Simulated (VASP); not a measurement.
# AlPt2 (Fm-3m) in VASP: further runs

The runs below take AlPt2 through relaxation of cell and atoms, single point, with PBE.

Everything below comes from runs of VASP 6.6.1. Logs are shortened: lines on timing, memory, paths and dates and some standing lists are left out, and cuts for length are marked.

### 1 The cell of the first run

The structure is cubic, space group Fm-3m (No. 225). The conventional cell has a = 6.049 Å, b = 6.049 Å, c = 6.049 Å, α = 90.00°, β = 90.00°, γ = 90.00°. Within 3.5 Å of Al (site symmetry m-3m) lie 8 Pt at 2.62 Å. Pt (site symmetry -43m) has 4 Al at 2.62 Å and 6 Pt at 3.02 Å within 3.5 Å.

The cell was generated, and may not be a known phase.

### 2 Relaxation of cell and atoms, PBE

The input, INCAR:

```
SYSTEM = AlPt2
ALGO = Normal
EDIFF = 1E-7
EDIFFG = -0.04
ENCUT = 500
GGA = PE
GGA_COMPAT = .FALSE.
IBRION = 2
ISIF = 3
ISMEAR = 0
LASPH = .TRUE.
LCHARG = .FALSE.
LREAL = .FALSE.
LWAVE = .FALSE.
NELM = 120
NELMIN = 4
NSW = 90
PREC = Accurate
SIGMA = 0.1
```

The input, KPOINTS:

```
k-points
0
G
  6 6 6
  0 0 0
```

The input, POSCAR:

```
AlPt2
1.0
    0.0000000000      3.0242750700      3.0242750700
    3.0242750700      0.0000000000      3.0242750700
    3.0242750700      3.0242750700      0.0000000000
Al Pt
1 2
Direct
    0.0000000000      0.0000000000      0.0000000000
    0.2500000000      0.2500000000      0.2500000000
    0.7500000000      0.7500000000      0.7500000000
```

Potentials or basis: VASP PAW PBE potentials, release 64 (Al, Pt).

Started as:

```console
> cat potpaw_PBE.64/Al/POTCAR potpaw_PBE.64/Pt/POTCAR > POTCAR
> mpirun -np 1 vasp_std > vasp.out
```

OUTCAR:

```text
SYSTEM = AlPt2
   EDIFF = 1E-7
   EDIFFG = -0.04
   ENCUT = 500
   GGA = PE
   IBRION = 2
   ISIF = 3
   ISMEAR = 0
   LASPH = .TRUE.
   LREAL = .FALSE.
   NELM = 120
   NELMIN = 4
   NSW = 90
   PREC = Accurate

 ion  position               nearest neighbor table
   1  0.000  0.000  0.000-   3 2.62   3 2.62   3 2.62   2 2.62   3 2.62   2 2.62   2 2.62   2 2.62

   2  0.250  0.250  0.250-   1 2.62   1 2.62   1 2.62   1 2.62   3 3.02   3 3.02   3 3.02   3 3.02
                             3 3.02   3 3.02
   3  0.750  0.750  0.750-   1 2.62   1 2.62   1 2.62   1 2.62   2 3.02   2 3.02   2 3.02   2 3.02
                             2 3.02   2 3.02

  LATTYP: Found a face centered cubic cell.
 ALAT       =     6.0485501400

  Lattice vectors:

 A1 = (   0.0000000000,   3.0242750700,   3.0242750700)
 A2 = (   3.0242750700,   0.0000000000,   3.0242750700)
 A3 = (   3.0242750700,   3.0242750700,   0.0000000000)

Analysis of symmetry for initial positions (statically):
=====================================================================
 Subroutine PRICEL returns:
 Original cell was already a primitive cell.

 Routine SETGRP: Setting up the symmetry group for a
 face centered cubic supercell.

 Subroutine GETGRP returns: Found 48 space group operations
 (whereof 48 operations were pure point group operations)
 out of a pool of 48 trial point group operations.

The static configuration has the point symmetry O_h .

Analysis of symmetry for dynamics (positions and initial velocities):
=====================================================================
 Subroutine PRICEL returns:
 Original cell was already a primitive cell.

 Routine SETGRP: Setting up the symmetry group for a
 face centered cubic supercell.

 Subroutine GETGRP returns: Found 48 space group operations
 (whereof 48 operations were pure point group operations)
 out of a pool of 48 trial point group operations.

The dynamic configuration has the point symmetry O_h .

 Subroutine INISYM returns: Found 48 space group operations
 (whereof 48 operations are pure point group operations),
 and found     1 'primitive' translations

----------------------------------------------------------------------------------------

                                     Primitive cell

  volume of cell :      55.3215

  direct lattice vectors                    reciprocal lattice vectors
     0.000000000  3.024275070  3.024275070    -0.165328877  0.165328877  0.165328877
     3.024275070  0.000000000  3.024275070     0.165328877 -0.165328877  0.165328877
     3.024275070  3.024275070  0.000000000     0.165328877  0.165328877 -0.165328877
[... 94 lines left out ...]
   IALGO  =     38    algorithm
   IMIX   =      4    mixing-type and parameters
     AMIX     =   0.40;   BMIX     =  1.00
     AMIX_MAG =   1.60;   BMIX_MAG =  1.00
  volume/ion in A,a.u.               =      18.44       124.44
  Fermi-wavevector in a.u.,A,eV,Ry     =   1.221854  2.308970 20.312524  1.492928
  Thomas-Fermi vector in A             =   2.357022
   LORBIT       =      0    0 simple, 1 ext, 2 COOP (PROOUT), +10 PAW based schemes
   GGA     = PE    functional components
   LHFCALC =     F    Hartree Fock is set to
   AEXX    =    0.0000 exact exchange contribution
   IVDW    =     0    specifies the selected vdW correction
   LEPSILON=     F    determine dielectric tensor
   LRPA    =     F    only Hartree local field effects (RPA)
 conjugate gradient relaxation of ions
 non-spin polarized calculation
 Gauss-broadening in eV      SIGMA  =   0.10
  energy-cutoff  :      500.00
  volume of cell :       55.32
 maximum number of plane-waves:      1420
   NGX = 15   NGY = 15   NGZ = 15

--------------------------------------- Ionic step        1  -------------------------------------------

 number of electron      23.0000003 magnetization

 Free energy of the ion-electron system (eV)
  ---------------------------------------------------
  ext. energy  EPLUGINS =         0.00000000
  ---------------------------------------------------
  free energy    TOTEN  =       -18.03510938 eV

  energy without entropy =      -18.03006335  energy(sigma->0) =      -18.03258637

------------------------ aborting loop because EDIFF is reached ----------------------------------------

  FORCE on cell =-STRESS in cart. coord.  units (eV):
  Direction    XX          YY          ZZ          XY          YZ          ZX
  --------------------------------------------------------------------------------------
  -------------------------------------------------------------------------------------
  Total       -5.1502198     -5.1502198     -5.1502198      0.0000000     -0.0000000      0.0000000
  in kB     -149.1566012   -149.1566012   -149.1566012      0.0000000     -0.0000000      0.0000000
  external PRESSURE =    -149.1566012 kB  Pullay stress =       0.0000000 kB
[... 24 lines left out ...]
--------------------------------------- Ionic step        2  -------------------------------------------

 number of electron      23.0000002 magnetization

 E-fermi :  10.5331     XC(G=0): -12.6304

 val. band max:       10.5112542092   @ k =  -0.3333   0.5000   0.1667
 cond. band min:      11.0600760181   @ k =   0.5000   0.5000   0.0000
 fundamental gap:      0.5488218090
 Fermi energy:        10.5331092669

 k-point     1 :       0.0000    0.0000    0.0000
  band No.  band energies     occupation
      1      -0.0531      2.00000
      2       4.5775      2.00000
      3       4.5775      2.00000
      4       4.5775      2.00000
      5       4.6967      2.00000
      6       4.6967      2.00000
      7       9.4151      2.00000
      8       9.4151      2.00000
      9       9.4151      2.00000
     10      11.1811      0.00000
     11      11.1811      0.00000
     12      16.2107      0.00000
     13      16.2107      0.00000
     14      16.2107      0.00000
[... 342 lines left out ...]
--------------------------------------- Ionic step        4  -------------------------------------------

 number of electron      22.9999999 magnetization

 Free energy of the ion-electron system (eV)
  ---------------------------------------------------
  ext. energy  EPLUGINS =         0.00000000
  ---------------------------------------------------
  free energy    TOTEN  =       -18.35461581 eV

  energy without entropy =      -18.35124709  energy(sigma->0) =      -18.35293145

 E-fermi :   8.4597     XC(G=0): -11.8579

 val. band max:        8.2805831789   @ k =  -0.3333   0.3333   0.0000
 cond. band min:       8.4736136678   @ k =  -0.3333   0.5000   0.1667
 fundamental gap:      0.1930304889
 Fermi energy:         8.4596991971

 k-point     1 :       0.0000    0.0000    0.0000
  band No.  band energies     occupation
      1      -1.0540      2.00000
      2       3.4255      2.00000
      3       3.4255      2.00000
      4       3.4255      2.00000
      5       3.5920      2.00000
      6       3.5920      2.00000
      7       7.3334      2.00000
      8       7.3334      2.00000
      9       7.3334      2.00000
     10       8.7226      0.00020
     11       8.7226      0.00020
     12      13.6913      0.00000
     13      13.6913      0.00000
     14      13.6913      0.00000
[... 299 lines left out ...]
  FREE ENERGIE OF THE ION-ELECTRON SYSTEM (eV)
  ---------------------------------------------------
  free  energy   TOTEN  =       -18.3546158065 eV

  energy  without entropy=      -18.3512470888  energy(sigma->0) =      -18.35293145

 reached required accuracy - stopping structural energy minimisation
```

OSZICAR:

```text
N       E                     dE             d eps       ncg     rms          rms(c)
DAV:   1     0.102958870418E+03    0.10296E+03   -0.10266E+04   480   0.128E+03
DAV:   2    -0.167118497950E+02   -0.11967E+03   -0.11578E+03   592   0.250E+02
DAV:   3    -0.189989813197E+02   -0.22871E+01   -0.22727E+01   571   0.367E+01
[... 38 lines left out ...]
DAV:   3    -0.183546165722E+02    0.19319E-04   -0.12888E-04   487   0.910E-02    0.407E-02
DAV:   4    -0.183546134649E+02    0.31073E-05   -0.43803E-05   480   0.339E-02    0.111E-02
DAV:   5    -0.183546151867E+02   -0.17219E-05   -0.21402E-06   578   0.104E-02    0.457E-03
DAV:   6    -0.183546157911E+02   -0.60434E-06   -0.39595E-07   508   0.497E-03    0.415E-04
DAV:   7    -0.183546158065E+02   -0.15410E-07   -0.24239E-08   240   0.126E-03
   4 F= -.18354616E+02 E0= -.18352931E+02  d E =-.319506E+00
```

CONTCAR:

```text
AlPt2
   1.00000000000000
    -0.0000000000000000    2.9098891659040298    2.9098891659040298
     2.9098891659040298   -0.0000000000000000    2.9098891659040298
     2.9098891659040298    2.9098891659040298    0.0000000000000000
  Al              Pt
     1     2
Direct
     1.0000000000000000    0.0000000000000000    1.0000000000000000
     0.2500000000000000    0.2500000000000000    0.2500000000000000
     0.7500000000000000    0.7500000000000000    0.7500000000000000

  0.00000000E+00  0.00000000E+00  0.00000000E+00
  0.00000000E+00  0.00000000E+00  0.00000000E+00
  0.00000000E+00  0.00000000E+00  0.00000000E+00
```

It took 30 s on 1 thread of Intel Xeon 8481C, shared host; peak memory 0.19 GiB.

Results:

| Item | Value |
| --- | --- |
| Free energy | -18.3546 eV |
| Relaxed volume | 16.43 Å³/atom |
| Relaxed cell | a = 4.115 Å, b = 4.115 Å, c = 4.115 Å, α = 60.00°, β = 60.00°, γ = 60.00° |
| Space group after relaxing (to 0.1 Å) | Fm-3m (No. 225) |
| Energy gained by relaxing | 106.5 meV/atom |
| Ionic steps | 4 |
| Pressure after relaxing | -0.1 GPa |
| Band gap on the k mesh | zero (an odd number of electrons rules out a gap without spin polarisation) |

Step by step:
| step | energy change (eV) | largest force (eV/Å) | pressure (GPa) | volume (Å³) |
| --- | --- | --- | --- | --- |
| 1 | 0.0000 | 0.0000 | -14.92 | 55.32 |
| 2 | 0.3056 | 0.0000 | 35.13 | 42.68 |
| 3 | -0.3191 | 0.0000 | -0.70 | 49.44 |
| 4 | -0.3195 | 0.0000 | -0.14 | 49.28 |

Final structure:
```
Al Pt
1.0
     0.00000    2.90989    2.90989
     2.90989    0.00000    2.90989
     2.90989    2.90989    0.00000
Al Pt
1 2
Direct
  0.00000 0.00000 0.00000
  0.25000 0.25000 0.25000
  0.75000 0.75000 0.75000
```

Caveat: spin-orbit coupling is left out, which moves the levels of the heavy elements.

### 3 Single point, PBE

This run uses another cell than the first one, of 16.46 Å³/atom.

The input, INCAR:

```
ALGO = Normal
EDIFF = 1E-6
ENCUT = 500
GGA = PE
GGA_COMPAT = F
ISIF = 2
ISMEAR = 0
LASPH = T
LCHARG = F
LREAL = F
LWAVE = F
NBANDS = 18
NELM = 120
PREC = Accurate
SIGMA = 0.1
```

The input, KPOINTS:

```
k-points
0
Gamma
  14 14 14
```

The input, POSCAR:

```
AlPt2
1.0
    0.0000000000      2.9119540022      2.9119540022
    2.9119540022      0.0000000000      2.9119540022
    2.9119540022      2.9119540022      0.0000000000
Al Pt
1 2
Direct
    0.0000000000      0.0000000000      0.0000000000
    0.2500000000      0.2500000000      0.2500000000
    0.7500000000      0.7500000000      0.7500000000
```

Potentials or basis: VASP PAW PBE potentials, release 64 (Al, Pt).

Started as:

```console
> cat potpaw_PBE.64/Al/POTCAR potpaw_PBE.64/Pt/POTCAR > POTCAR
> mpirun -np 1 vasp_std > vasp.out
```

OUTCAR:

```text
EDIFF = 1E-6
   ENCUT = 500
   GGA = PE
   ISIF = 2
   ISMEAR = 0
   LASPH = T
   LREAL = F
   NELM = 120
   PREC = Accurate

 ion  position               nearest neighbor table
   1  0.000  0.000  0.000-   3 2.52   3 2.52   3 2.52   2 2.52   3 2.52   2 2.52   2 2.52   2 2.52

   2  0.250  0.250  0.250-   1 2.52   1 2.52   1 2.52   1 2.52   3 2.91   3 2.91   3 2.91   3 2.91
                             3 2.91   3 2.91
   3  0.750  0.750  0.750-   1 2.52   1 2.52   1 2.52   1 2.52   2 2.91   2 2.91   2 2.91   2 2.91
                             2 2.91   2 2.91

  LATTYP: Found a face centered cubic cell.
 ALAT       =     5.8239080044

  Lattice vectors:

 A1 = (   0.0000000000,   2.9119540022,   2.9119540022)
 A2 = (   2.9119540022,   0.0000000000,   2.9119540022)
 A3 = (   2.9119540022,   2.9119540022,   0.0000000000)

Analysis of symmetry for initial positions (statically):
=====================================================================
 Subroutine PRICEL returns:
 Original cell was already a primitive cell.

 Routine SETGRP: Setting up the symmetry group for a
 face centered cubic supercell.

 Subroutine GETGRP returns: Found 48 space group operations
 (whereof 48 operations were pure point group operations)
 out of a pool of 48 trial point group operations.

The static configuration has the point symmetry O_h .

Analysis of symmetry for dynamics (positions and initial velocities):
=====================================================================
 Subroutine PRICEL returns:
 Original cell was already a primitive cell.

 Routine SETGRP: Setting up the symmetry group for a
 face centered cubic supercell.

 Subroutine GETGRP returns: Found 48 space group operations
 (whereof 48 operations were pure point group operations)
[... 118 lines left out ...]
   EFERMI =   0.00;   METHOD = LEGACY
   ISMEAR =     0;   SIGMA  =   0.10  broadening in eV -4-tet -1-fermi 0-gaus
   EFERMI_NEDOS =   21; number of points for ismear=-14 and -15
   IALGO  =     38    algorithm
   IMIX   =      4    mixing-type and parameters
     AMIX     =   0.40;   BMIX     =  1.00
     AMIX_MAG =   1.60;   BMIX_MAG =  1.00
  volume/ion in A,a.u.               =      16.46       111.09
  Fermi-wavevector in a.u.,A,eV,Ry     =   1.268984  2.398033 21.909751  1.610321
  Thomas-Fermi vector in A             =   2.402050
   LORBIT       =      0    0 simple, 1 ext, 2 COOP (PROOUT), +10 PAW based schemes
   GGA     = PE    functional components
   LHFCALC =     F    Hartree Fock is set to
   AEXX    =    0.0000 exact exchange contribution
   IVDW    =     0    specifies the selected vdW correction
   LEPSILON=     F    determine dielectric tensor
   LRPA    =     F    only Hartree local field effects (RPA)
 non-spin polarized calculation
 Gauss-broadening in eV      SIGMA  =   0.10
  energy-cutoff  :      500.00
  volume of cell :       49.38
 maximum number of plane-waves:      1275
   NGX = 15   NGY = 15   NGZ = 15

 number of electron      23.0000000 magnetization

 Free energy of the ion-electron system (eV)
  ---------------------------------------------------
  ext. energy  EPLUGINS =         0.00000000
  ---------------------------------------------------
  free energy    TOTEN  =       -18.33616459 eV

  energy without entropy =      -18.33091037  energy(sigma->0) =      -18.33353748

 E-fermi :   8.5581     XC(G=0): -11.8440

 val. band max:        8.5419051664   @ k =   0.2143   0.1429   0.0000
 cond. band min:       8.5689520193   @ k =   0.1429   0.0714   0.0000
 fundamental gap:      0.0270468530
 Fermi energy:         8.5581219974

 k-point     1 :       0.0000    0.0000    0.0000
  band No.  band energies     occupation
      1      -1.0671      2.00000
      2       3.4243      2.00000
      3       3.4243      2.00000
      4       3.4243      2.00000
      5       3.5997      2.00000
      6       3.5997      2.00000
[... 481 lines left out ...]
      5       4.2168      2.00000
      6       4.3653      2.00000
[... 10 lines left out ...]
     17      17.5060      0.00000
     18      17.7418      0.00000

 [... further k-points ...]

------------------------ aborting loop because EDIFF is reached ----------------------------------------

  FORCE on cell =-STRESS in cart. coord.  units (eV):
  Direction    XX          YY          ZZ          XY          YZ          ZX
  --------------------------------------------------------------------------------------
  -------------------------------------------------------------------------------------
  Total       -0.0381488     -0.0381488     -0.0381488      0.0000000     -0.0000000     -0.0000000
  in kB       -1.2376793     -1.2376793     -1.2376793      0.0000000     -0.0000000     -0.0000000
  external PRESSURE =      -1.2376793 kB  Pullay stress =       0.0000000 kB

 VOLUME and BASIS-vectors are now :
 -----------------------------------------------------------------------------
  energy-cutoff  :      500.00
  volume of cell :       49.38
      direct lattice vectors                 reciprocal lattice vectors
     0.000000000  2.911954002  2.911954002    -0.171706009  0.171706009  0.171706009
     2.911954002  0.000000000  2.911954002     0.171706009 -0.171706009  0.171706009
     2.911954002  2.911954002  0.000000000     0.171706009  0.171706009 -0.171706009

 POSITION                                       TOTAL-FORCE (eV/Angst)
 -----------------------------------------------------------------------------------
      0.00000      0.00000      0.00000         0.000000     -0.000000      0.000000
      1.45598      1.45598      1.45598         0.000000      0.000000     -0.000000
      4.36793      4.36793      4.36793        -0.000000      0.000000      0.000000
 -----------------------------------------------------------------------------------
    total drift:                               -0.000000      0.000000      0.000000

  FREE ENERGIE OF THE ION-ELECTRON SYSTEM (eV)
  ---------------------------------------------------
  free  energy   TOTEN  =       -18.3361645874 eV

  energy  without entropy=      -18.3309103652  energy(sigma->0) =      -18.33353748
```

OSZICAR:

```text
N       E                     dE             d eps       ncg     rms          rms(c)
DAV:   1     0.106577112093E+03    0.10658E+03   -0.10334E+04  3768   0.108E+03
DAV:   2    -0.163680936608E+02   -0.12295E+03   -0.11745E+03  4162   0.235E+02
DAV:   3    -0.194442188318E+02   -0.30761E+01   -0.30464E+01  4546   0.352E+01
DAV:   4    -0.194689436894E+02   -0.24725E-01   -0.24717E-01  4288   0.347E+00
DAV:   5    -0.194693095481E+02   -0.36586E-03   -0.36585E-03  4400   0.443E-01    0.120E+01
DAV:   6    -0.183983041772E+02    0.10710E+01   -0.42041E+00  3966   0.155E+01    0.433E+00
DAV:   7    -0.183543337825E+02    0.43970E-01   -0.10542E-01  3932   0.261E+00    0.252E+00
DAV:   8    -0.183362515355E+02    0.18082E-01   -0.84248E-03  4064   0.692E-01    0.318E-01
DAV:   9    -0.183361583957E+02    0.93140E-04   -0.35346E-04  4696   0.113E-01    0.123E-01
DAV:  10    -0.183361650252E+02   -0.66295E-05   -0.17438E-05  4164   0.305E-02    0.598E-03
DAV:  11    -0.183361645874E+02    0.43774E-06   -0.41855E-07  2982   0.444E-03
   1 F= -.18336165E+02 E0= -.18333537E+02  d E =-.525422E-02
```

Run time: 50 s. Hardware: 1 thread of Intel Xeon 8481C, shared host; peak memory 0.23 GiB.

Results:

```yaml
Free_energy: -18.3362 eV
Pressure: -0.1 GPa
Band_gap_on_the_k_mesh: zero (an odd number of electrons rules out a gap without spin polarisation)
```

Levels at points of the mesh, in eV from the Fermi level:
| k point | band 8 | band 9 | band 10 | band 11 | band 12 | band 13 | band 14 | band 15 |
| --- | --- | --- | --- | --- | --- | --- | --- | --- |
| (0.00, 0.00, 0.00) | -1.23 | -1.23 | 0.16 | 0.16 | 5.10 | 5.10 | 5.10 | 6.29 |
| (0.50, 0.00, 0.00) | -2.68 | -2.59 | -2.59 | -2.47 | -2.27 | 6.14 | 6.14 | 6.47 |
| (0.50, 0.50, 0.00) | -2.44 | -2.44 | -1.00 | 0.07 | 0.49 | 0.49 | 1.10 | 3.99 |

Caveat: spin-orbit coupling is left out, which moves the levels of the heavy elements.

The gap in the log of VASP goes by the Fermi energy; the results here count the filled bands.